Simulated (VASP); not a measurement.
A run of VASP 6.6.1 is set up as follows.

POSCAR

```
CoCuSO
1.0
    3.7806170000      0.0000000000      0.0000000000
    0.0000000000      3.7806170000      0.0000000000
    0.0000000000      0.0000000000      8.5516180000
Cu S Co O
2 2 2 2
Direct
    0.7500000000      0.2500000000      0.5000000000
    0.2500000000      0.7500000000      0.5000000000
    0.2500000000      0.2500000000      0.3442000000
    0.7500000000      0.7500000000      0.6558000000
    0.2500000000      0.7500000000      0.0000000000
    0.7500000000      0.2500000000      0.0000000000
    0.2500000000      0.2500000000      0.9256000000
    0.7500000000      0.7500000000      0.0744000000
```

The input INCAR.step1:

```
PREC = Accurate
ENCUT = 520
ISMEAR = -1
SIGMA = 0.1
LREAL = False
LASPH = True
NELM = 80
NBANDS = 42
GGA = PE
ALGO = Normal
EDIFF = 1E-4
LWAVE = True
LCHARG = False
```

INCAR.step2

```
PREC = Accurate
ENCUT = 520
EDIFF = 1E-6
ISMEAR = -1
SIGMA = 0.1
LREAL = False
LASPH = True
NELM = 80
ALGO = Normal
ISIF = 2
LWAVE = False
LCHARG = False
METAGGA = R2SCAN
LMIXTAU = True
NBANDS = 42
ISTART = 1
```

The input KPOINTS:

```
Automatic mesh
0
Gamma
  9 9 4
```

Potentials or basis: VASP PAW PBE potentials, release 64 (Cu, S, Co, O).

Command:

```sh
$ cat potpaw_PBE.64/Cu/POTCAR potpaw_PBE.64/S/POTCAR potpaw_PBE.64/Co/POTCAR potpaw_PBE.64/O/POTCAR > POTCAR
$ cp INCAR.step1 INCAR
$ mpirun -np 1 vasp_std > vasp.out
$ cp INCAR.step2 INCAR
$ mpirun -np 1 vasp_std > vasp.out
```

Task: Predict the largest force.

Result: 1.608 eV/Å.

Task: Predict the band gap on the k mesh.

Result: Zero (bands 32 and 33 overlap by 0.92 eV).

Forces in eV/Å, atoms in the order of the input:
```
Cu   0.000  0.000  0.000
Cu   0.000  0.000  0.000
S    0.000  0.000  0.044
S    0.000  0.000 -0.044
Co   0.000  0.000  0.000
Co   0.000  0.000  0.000
O    0.000  0.000  1.608
O    0.000  0.000 -1.608
```

Caveat: the PAW data sets were made with another functional, which shifts forces and pressure a little; the run has no spin polarisation; semilocal functionals often make such compounds metallic where correlation or magnetic order opens a gap, which also shifts bond lengths. Spin polarisation is off, so any magnetic state and its effect on volume and gap are missing.

Timing: the r2SCAN single point behind this (8 atoms in its input) needed 15 min of wall time on one MPI rank of Intel Xeon Platinum 8259CL (Skylake/Cascade Lake). The host was shared with other jobs.
